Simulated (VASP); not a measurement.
The system is GaAs.

```xyz
2
Lattice="-0.0110 2.8221 2.8221 2.8221 -0.0110 2.8221 2.8221 2.8221 -0.0110" Properties=species:S:1:pos:R:3 pbc="T T T"
Ga   -0.0015   -0.0015   -0.0015
As    1.4098    1.4098    1.4098
```

This cell differs from its parent crystal: strain along [111] -0.6%.

Base run:

- Program: VASP 6.6.1
- Functional: r2SCAN
- Potentials or basis: VASP PAW PBE potentials, release 64 (Ga_d, As)
- Cutoff: 550 eV
- k mesh: 8 × 8 × 8
- Occupations: gaussian, width 0.01 eV
- Spin: no spin polarisation

Its results: band gap on the k mesh 0.96 eV, direct; pressure 0.6 GPa.

Task: The run is repeated on the same cell with these changes: functional from r2SCAN to PBE; cutoff from 550 eV to 500 eV; occupations from gaussian, width 0.01 eV to fermi-dirac, width 0.02 eV. What comes out?

Result: Band gap on the k mesh 0.48 eV, direct; pressure 3.4 GPa.

Caveats: the PAW data sets were made with another functional, which shifts forces and pressure a little (some runs).

A k mesh can miss the band edges.

Wall times with 2 atoms in the input: PBE single point, 69 s; r2SCAN single point, 3.2 min. They ran on one MPI rank of Intel Xeon 8259CL. Launch command: `mpirun -np 1 vasp_std > vasp.out`. This isn't a like-for-like benchmark. The hosts were shared with other jobs, which can slow a run.
